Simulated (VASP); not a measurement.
# PbSe2 (Fm-3m) in VASP: relaxation of cell and atoms with PBEsol

Aim: the relaxation of cell and atoms of PbSe2 with PBEsol.

Program: VASP 6.6.1. These are calculated values, not measurements. Logs are shortened: lines on timing, memory, paths and dates and some standing lists are left out, and cuts for length are marked.

## (1) The cell of the first run

Symmetry: Fm-3m, No. 225, cubic system. Conventional cell: a = 6.752 Å, b = 6.752 Å, c = 6.752 Å, α = 90.00°, β = 90.00°, γ = 90.00°. Within 3.9 Å of Pb (site symmetry m-3m) lie 8 Se at 2.92 Å. Se (site symmetry -43m) has 4 Pb at 2.92 Å and 6 Se at 3.38 Å within 3.9 Å.

## (2) Relaxation of cell and atoms, PBEsol

INCAR reads:

```
PREC = Accurate
ENCUT = 500
EDIFF = 1E-7
ISMEAR = -1
SIGMA = 0.03
LREAL = F
LASPH = T
NELM = 120
ALGO = Normal
ISIF = 3
LWAVE = F
LCHARG = F
GGA = PS
IBRION = 2
NSW = 100
EDIFFG = -0.01
GGA_COMPAT = F
NELMIN = 4
```

KPOINTS reads:

```
regular mesh
0
Gamma
  6 6 6
```

POSCAR reads:

```
PbSe2
1.0
    0.0000000000      3.3760643362      3.3760643362
    3.3760643362      0.0000000000      3.3760643362
    3.3760643362      3.3760643362      0.0000000000
Pb Se
1 2
Direct
    0.0000000000      0.0000000000      0.0000000000
    0.2500000000      0.2500000000      0.2500000000
    0.7500000000      0.7500000000      0.7500000000
```

Potentials or basis: VASP PAW PBE potentials, release 64 (Pb_d, Se).

On the command line:

```sh
> cat potpaw_PBE.64/Pb_d/POTCAR potpaw_PBE.64/Se/POTCAR > POTCAR
> mpirun -np 1 vasp_std > vasp.out
```

OUTCAR:

```text
PREC = Accurate
   ENCUT = 500
   EDIFF = 1E-7
   ISMEAR = -1
   LREAL = F
   LASPH = T
   NELM = 120
   ISIF = 3
   GGA = PS
   IBRION = 2
   NSW = 100
   EDIFFG = -0.01
   NELMIN = 4

 ion  position               nearest neighbor table
   1  0.000  0.000  0.000-   2 2.92   3 2.92   3 2.92   3 2.92   3 2.92   2 2.92   2 2.92   2 2.92

   2  0.250  0.250  0.250-   1 2.92   1 2.92   1 2.92   1 2.92
   3  0.750  0.750  0.750-   1 2.92   1 2.92   1 2.92   1 2.92

  LATTYP: Found a face centered cubic cell.
 ALAT       =     6.7521286724

  Lattice vectors:

 A1 = (   0.0000000000,   3.3760643362,   3.3760643362)
 A2 = (   3.3760643362,   0.0000000000,   3.3760643362)
 A3 = (   3.3760643362,   3.3760643362,   0.0000000000)

Analysis of symmetry for initial positions (statically):
=====================================================================
 Subroutine PRICEL returns:
 Original cell was already a primitive cell.

 Routine SETGRP: Setting up the symmetry group for a
 face centered cubic supercell.

 Subroutine GETGRP returns: Found 48 space group operations
 (whereof 48 operations were pure point group operations)
 out of a pool of 48 trial point group operations.

The static configuration has the point symmetry O_h .

Analysis of symmetry for dynamics (positions and initial velocities):
=====================================================================
 Subroutine PRICEL returns:
 Original cell was already a primitive cell.

 Routine SETGRP: Setting up the symmetry group for a
 face centered cubic supercell.

 Subroutine GETGRP returns: Found 48 space group operations
 (whereof 48 operations were pure point group operations)
 out of a pool of 48 trial point group operations.

The dynamic configuration has the point symmetry O_h .

 Subroutine INISYM returns: Found 48 space group operations
 (whereof 48 operations are pure point group operations),
 and found     1 'primitive' translations

----------------------------------------------------------------------------------------

                                     Primitive cell

  volume of cell :      76.9595

  direct lattice vectors                    reciprocal lattice vectors
     0.000000000  3.376064336  3.376064336    -0.148101443  0.148101443  0.148101443
     3.376064336  0.000000000  3.376064336     0.148101443 -0.148101443  0.148101443
     3.376064336  3.376064336  0.000000000     0.148101443  0.148101443 -0.148101443

  length of vectors
     4.774475972  4.774475972  4.774475972     0.256519224  0.256519224  0.256519224

  position of ions in fractional coordinates (direct lattice)
     0.000000000  0.000000000  0.000000000
     0.250000000  0.250000000  0.250000000
     0.750000000  0.750000000  0.750000000

  ion indices of the primitive-cell ions
   primitive index   ion index
                 1           1
                 2           2
                 3           3

----------------------------------------------------------------------------------------

 KPOINTS: regular mesh

Automatic generation of k-mesh.
 Grid dimensions read from file:
 generate k-points for:    6    6    6

 Generating k-lattice:

  Cartesian coordinates                     Fractional coordinates (reciprocal lattice)
    -0.024683574  0.024683574  0.024683574     0.166666667  0.000000000  0.000000000
     0.024683574 -0.024683574  0.024683574     0.000000000  0.166666667  0.000000000
     0.024683574  0.024683574 -0.024683574     0.000000000  0.000000000  0.166666667

  Length of vectors
     0.042753204  0.042753204  0.042753204

  Shift w.r.t. Gamma in fractional coordinates (k-lattice)
     0.000000000  0.000000000  0.000000000

 Subroutine IBZKPT returns following result:
 ===========================================

 Found     16 irreducible k-points:

 Following reciprocal coordinates:
            Coordinates               Weight
  0.000000  0.000000  0.000000      1.000000
  0.166667  0.000000  0.000000      8.000000
  0.333333  0.000000  0.000000      8.000000
  0.500000  0.000000  0.000000      4.000000
  0.166667  0.166667  0.000000      6.000000
  0.333333  0.166667  0.000000     24.000000
[... 8 lines left out ...]
 -0.333333  0.333333  0.166667     24.000000
 -0.333333  0.500000  0.166667     12.000000
   k-points           NKPTS =     16   k-points in BZ     NKDIM =     16   number of bands    NBANDS=     17
   number of dos      NEDOS =    301   number of ions     NIONS =      3
   total plane-waves  NPLWV =  46656
   dimension x,y,z NGX =    36 NGY =   36 NGZ =   36
   dimension x,y,z NGXF=    72 NGYF=   72 NGZF=   72
   ions per type =               1   2
   NGX,Y,Z   is equivalent  to a cutoff of  12.54, 12.54, 12.54 a.u.
   NGXF,Y,Z  is equivalent  to a cutoff of  25.07, 25.07, 25.07 a.u.
 SYSTEM =  unknown system
   PREC   = accura    normal or accurate (medium, high low for compatibility)
   ISTART =      0    job   : 0-new  1-cont  2-samecut
   ICHARG =      2    charge: 1-file 2-atom 10-const
   ISPIN  =      1    spin polarized calculation?
   LNONCOLLINEAR =      F non collinear calculations
   LSORBIT =      F    spin-orbit coupling
   LASPH  =      T    aspherical Exc in radial PAW
   ENCUT  =  500.0 eV  36.75 Ry    6.06 a.u.   8.70  8.70  8.70*2*pi/ulx,y,z
   NELM   =    120;   NELMIN=  4; NELMDL= -5     # of ELM steps
   EDIFF  = 0.1E-06   stopping-criterion for ELM
   LREAL  =      F    real-space projection
   EDIFFG = -.1E-01   stopping-criterion for IOM
   NSW    =    100    number of steps for IOM
   IBRION =      2    ionic relax: 0-MD 1-quasi-New 2-CG
   NFREE  =      1    steps in history (QN), initial steepest desc. (CG)
   ISIF   =      3    stress and relaxation
   ISYM   =      2    0-nonsym 1-usesym 2-fastsym
   POTIM  = 0.5000    time-step for ionic-motion
   TEBEG  =    0.0;   TEEND  =   0.0 temperature during run
   PSTRESS=    0.0 pullay stress
   NELECT =      26.0000    total number of electrons
   NUPDOWN=      -1.0000    fix difference up-down
   EMIN   =  10.00;   EMAX   =-10.00  energy-range for DOS
   EFERMI =   0.00;   METHOD = LEGACY
   ISMEAR =    -1;   SIGMA  =   0.03  broadening in eV -4-tet -1-fermi 0-gaus
   EFERMI_NEDOS =   21; number of points for ismear=-14 and -15
   IALGO  =     38    algorithm
   IMIX   =      4    mixing-type and parameters
     AMIX     =   0.40;   BMIX     =  1.00
     AMIX_MAG =   1.60;   BMIX_MAG =  1.00
  volume/ion in A,a.u.               =      25.65       173.12
  Fermi-wavevector in a.u.,A,eV,Ry     =   1.140194  2.154653 17.688135  1.300041
  Thomas-Fermi vector in A             =   2.276896
   LORBIT       =      0    0 simple, 1 ext, 2 COOP (PROOUT), +10 PAW based schemes
   GGA     = PS    functional components
   LHFCALC =     F    Hartree Fock is set to
   AEXX    =    0.0000 exact exchange contribution
   IVDW    =     0    specifies the selected vdW correction
   LEPSILON=     F    determine dielectric tensor
   LRPA    =     F    only Hartree local field effects (RPA)
 conjugate gradient relaxation of ions
 non-spin polarized calculation
  energy-cutoff  :      500.00
  volume of cell :       76.96
 maximum number of plane-waves:      1980
   NGX = 17   NGY = 17   NGZ = 17

--------------------------------------- Ionic step        1  -------------------------------------------

 number of electron      26.0000002 magnetization

 Free energy of the ion-electron system (eV)
  ---------------------------------------------------
  ext. energy  EPLUGINS =         0.00000000
  ---------------------------------------------------
  free energy    TOTEN  =       -11.19121142 eV

  energy without entropy =      -11.18098263  energy(sigma->0) =      -11.18609702

 E-fermi :   4.6420     XC(G=0):  -9.9108

 val. band max:        4.6000929467   @ k =   0.5000   0.3333   0.0000
 cond. band min:       4.6856354578   @ k =   0.3333   0.3333   0.0000
 fundamental gap:      0.0855425112
 Fermi energy:         4.6419924301

 k-point     1 :       0.0000    0.0000    0.0000
  band No.  band energies     occupation
      1     -11.6917      2.00000
      2     -11.6917      2.00000
      3     -11.6917      2.00000
      4     -11.6082      2.00000
      5     -11.6082      2.00000
      6      -9.7352      2.00000
[... 9 lines left out ...]
     16       6.8406      0.00000
     17       6.8406      0.00000
[... 357 lines left out ...]
 POSITION                                       TOTAL-FORCE (eV/Angst)
 -----------------------------------------------------------------------------------
      7.06165      7.06165      7.06165         0.000000     -0.000000      0.000000
      1.76541      1.76541      1.76541        -0.000000     -0.000000     -0.000000
      5.29623      5.29623      5.29623         0.000000      0.000000      0.000000
 -----------------------------------------------------------------------------------
    total drift:                                0.000000      0.000000      0.000000

  FREE ENERGIE OF THE ION-ELECTRON SYSTEM (eV)
  ---------------------------------------------------
  free  energy   TOTEN  =       -11.3090166660 eV

  energy  without entropy=      -11.2961341985  energy(sigma->0) =      -11.30257543

--------------------------------------- Ionic step        3  -------------------------------------------

 number of electron      25.9999992 magnetization

 Free energy of the ion-electron system (eV)
  ---------------------------------------------------
  ext. energy  EPLUGINS =         0.00000000
  ---------------------------------------------------
  free energy    TOTEN  =       -11.32514831 eV

  energy without entropy =      -11.31354488  energy(sigma->0) =      -11.31934659

 E-fermi :   3.6013     XC(G=0):  -9.4600

 val. band max:        3.5743406089   @ k =   0.5000   0.3333   0.0000
 cond. band min:       3.6429240512   @ k =   0.3333   0.3333   0.0000
 fundamental gap:      0.0685834423
 Fermi energy:         3.6012963230

 k-point     1 :       0.0000    0.0000    0.0000
  band No.  band energies     occupation
      1     -12.6236      2.00000
      2     -12.6236      2.00000
      3     -12.6236      2.00000
      4     -12.5710      2.00000
      5     -12.5710      2.00000
      6     -10.0867      2.00000
[... 9 lines left out ...]
     16       5.9271      0.00000
     17       5.9271      0.00000
[... 320 lines left out ...]
 POSITION                                       TOTAL-FORCE (eV/Angst)
 -----------------------------------------------------------------------------------
      0.00000      0.00000      0.00000         0.000000     -0.000000     -0.000000
      1.74398      1.74398      1.74398        -0.000000     -0.000000     -0.000000
      5.23193      5.23193      5.23193         0.000000      0.000000      0.000000
 -----------------------------------------------------------------------------------
    total drift:                               -0.000000      0.000000      0.000000

  FREE ENERGIE OF THE ION-ELECTRON SYSTEM (eV)
  ---------------------------------------------------
  free  energy   TOTEN  =       -11.3251483071 eV

  energy  without entropy=      -11.3135448814  energy(sigma->0) =      -11.31934659

 reached required accuracy - stopping structural energy minimisation
```

It took 80 s on 1 thread of Intel Xeon 8481C, shared host; peak memory 0.22 GiB.

Results:

* Free energy: -11.3251 eV
* Relaxed volume: 28.29 Å³/atom
* Relaxed cell: a = 4.933 Å, b = 4.933 Å, c = 4.933 Å, α = 60.00°, β = 60.00°, γ = 60.00°
* Space group after relaxing (to 0.1 Å): Fm-3m (No. 225)
* Energy gained by relaxing: 44.6 meV/atom
* Ionic steps: 3
* Pressure after relaxing: 0.0 GPa
* Band gap on the k mesh: zero (bands 13 and 14 overlap by 1.55 eV)

The path:
| step | energy change (eV) | largest force (eV/Å) | pressure (GPa) | volume (Å³) |
| --- | --- | --- | --- | --- |
| 1 | 0.0000 | 0.0000 | 5.93 | 76.96 |
| 2 | -0.1178 | 0.0000 | -1.58 | 88.04 |
| 3 | -0.1339 | 0.0000 | 0.02 | 84.87 |

Final structure:
```xyz
3
Lattice="0.0000 3.4880 3.4880 3.4880 0.0000 3.4880 3.4880 3.4880 0.0000" Properties=species:S:1:pos:R:3 pbc="T T T"
Pb    0.0000    0.0000    0.0000
Se    1.7440    1.7440    1.7440
Se    5.2319    5.2319    5.2319
```

Caveat: the structure was generated, so it needn't be the stable form of PbSe2; the PAW data sets were made with another functional, which shifts forces and pressure a little; spin-orbit coupling is left out, which moves the levels of the heavy elements.

The gap in the log of VASP goes by the Fermi energy; the results here count the filled bands.